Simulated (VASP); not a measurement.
Set up this calculation in VASP 6.6.1, as the native input.

```
Task                   : single point
Functional             : PBE
Potentials or basis    : VASP PAW PBE potentials, release 64 (Al, Ga_d, Sb)
Cutoff                 : 500 eV
k mesh                 : 3 × 3 × 3
Occupations            : gaussian, width 0.2 eV
Spin                   : no spin polarisation
Dipole correction      : no
Further INCAR settings : ALGO = Normal; EDIFF = 1e-06; NBANDS = 40
```

The structure of Al2Ga3Sb3 lies in POSCAR:

```
Al2Ga3Sb3
1.0
    3.4619789042      1.9987744523      4.3774029792
   -3.4619789042      1.9987744523      4.3774029792
    0.0000000000     -3.9975489046      4.3774029792
Al Ga Sb
2 3 3
Direct
    0.0308493773      0.0308493773      0.0308493773
    0.5894936462      0.5894936462      0.5894936462
    0.5335234313      0.1045512316      0.5335234313
    0.5335234313      0.5335234313      0.1045512316
    0.1045512316      0.5335234313      0.5335234313
    1.0444691286      0.5309758852      1.0444691286
    1.0444691286      1.0444691286      0.5309758852
    0.5309758852      1.0444691286      1.0444691286
```

The cell was generated, and may not be a known phase.

One way to write it, as run:

INCAR

```
  PREC = Accurate
  ENCUT = 500
  EDIFF = 1E-6
  ISMEAR = 0
  SIGMA = 0.2
  LREAL = F
  LASPH = T
  NELM = 120
  ALGO = Normal
  ISIF = 2
  LWAVE = F
  LCHARG = T
  GGA = PE
  LELF = T
  LVHAR = T
  NBANDS = 40
  GGA_COMPAT = F
```

KPOINTS

```
Automatic mesh
0
Gamma
  3 3 3
```

Potentials or basis: VASP PAW PBE potentials, release 64 (Al, Ga_d, Sb).

Run with:

```console
$ cat potpaw_PBE.64/Al/POTCAR potpaw_PBE.64/Ga_d/POTCAR potpaw_PBE.64/Sb/POTCAR > POTCAR
$ mpirun -np 1 vasp_std > vasp.out
```

It gave:

- Pressure: 0.0 GPa
- Largest force: 0.048 eV/Å
- Band gap on the k mesh: zero (bands 30 and 31 overlap by 1.52 eV)

Caveat: the k points lie up to 0.38 Å⁻¹ apart, too coarse for converged energies and pressures of a metal; spin-orbit coupling is left out, which moves the levels of the heavy elements.

Wall time 73 s on 1 thread of Intel Xeon 8481C, on a shared host, peak memory 0.33 GiB.
